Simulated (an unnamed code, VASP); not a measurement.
One calculation of ZnCd2Se3, two programs

```xyz
6
Lattice="-2.1271 2.1271 9.1344 2.1271 -2.1271 9.1344 2.1271 2.1271 -9.1344" Properties=species:S:1:pos:R:3 pbc="T T T"
Zn    0.0000    0.0000    9.1344
Cd    0.0000    0.0000   15.3102
Cd    0.0000    0.0000    2.9586
Se    2.1271    0.0000    7.7919
Se    2.1271    0.0000    1.3425
Se    0.0000    2.1271    4.5672
```

Alike in both runs: functional PBE; k mesh 10 × 10 × 10; occupations gaussian, width 0.02 eV; no spin polarisation.

The unnamed code relaxed the structure, and its values are those at the end. VASP's run is a single point on that final structure, the one shown.

|  | VASP | unnamed code |
| --- | --- | --- |
| version | VASP 6.6.1 | unnamed code |
| potentials or method | VASP PAW PBE potentials, release 64 (Zn, Cd, Se) | scalar-relativistic, plane waves, PAW |
| plane-wave cutoff (eV) | 520 | 420 |
| valence electrons in the cell | 54 | 100 |

```csv
,VASP,unnamed code,unnamed code less VASP
gap on the k mesh at the Fermi level (eV),0.61,0.61,0.000
least direct gap on the mesh (eV),0.61,0.61,0.000
pressure (GPa),0.2,0.0,-0.24
rms of the force components (eV/Å),0.006,0.001,-0.0049
```

VASP's potentials hold 54 valence electrons a cell and the unnamed code's 100, so a difference there can come from the potentials and not from the codes.

How long it took:

- unnamed code: 69 s of wall time on 4 threads of an Arm Neoverse V1, started by `dft run input.yaml --threads 4 --pin off --max-ram 8192MiB --backend cpu --events-out ev --progress --plain --runs-dir out`.

Each time is that of a single run on a shared host, so it is rough. The unnamed code's time covers its whole relaxation, of 2 steps. The unnamed code was a development build. These times show the scale of the cost.
